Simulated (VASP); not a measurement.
Runs of VASP 6.6.1 on AlBAs2. The structure is tetragonal, space group P-4m2 (No. 115). Conventional cell: a = 3.661 Å, b = 3.661 Å, c = 5.413 Å, α = 90.00°, β = 90.00°, γ = 90.00°. Within 2.9 Å of B (site symmetry -4m2) lie 4 As at 2.16 Å. As (site symmetry 2mm) has 2 B at 2.16 Å and 2 Al at 2.40 Å within 2.9 Å. Al (site symmetry -4m2) has 4 As at 2.40 Å within 3.2 Å. 

| task | level | potentials or basis | k mesh | cutoff (eV) | GW scheme | GW iterations | cutoff of the response function | frequency points | empty bands | gap on the mesh (eV) | pressure (GPa) | largest force (eV/Å) |
| --- | --- | --- | --- | --- | --- | --- | --- | --- | --- | --- | --- | --- |
| single point | r2SCAN | VASP PAW PBE potentials, release 64 (B, As, Al) | 4 × 4 × 2 | 550 | - | - | - | - | - | 0.96 | 0.2 | 0.01 |
| single point | PBEsol | VASP PAW PBE potentials, release 64 (B, As, Al) | 4 × 4 × 2 | 500 | - | - | - | - | - | 0.61 | -0.1 | 0.23 |
| single point | PBE | VASP PAW PBE potentials, release 64 (B, As, Al) | 4 × 4 × 4 | 500 | - | - | - | - | - | 0.69 | 2.4 | (a) |
| single point | PBEsol | VASP PAW PBE potentials, release 64 (B, As, Al) | 2 × 2 × 2 | 500 | - | - | - | - | - | 0.58 | (b) | 0.56 |
| single point | PBE | VASP PAW PBE potentials, release 64 (B, As, Al) | 4 × 4 × 2 | 500 | - | - | - | - | - | 0.69 | 2.4 | 0.17 |

Alike in all rows: no spin polarisation; cell as given; smearing gaussian 0.01 eV.

Question: Fill in the values left out.

Answer: (a) 0.16; (b) 3.0.

Caveats: all runs use coarse meshes; the PAW data sets were made with another functional, which shifts forces and pressure a little (some runs).

A k mesh can miss the band edges, and the runs leave out spin-orbit coupling on As.

Wall times with 4 atoms in the input: PBEsol single point (2 runs), 19 to 28 s each; PBE single point (2 runs), 31 to 40 s each; r2SCAN single point, 1.9 min. They ran on one MPI rank of AMD EPYC 7R13. Launch command: `mpirun -np 1 vasp_std > vasp.out`. The times give a sense of scale, and aren't a controlled comparison. The hosts were shared with other jobs.
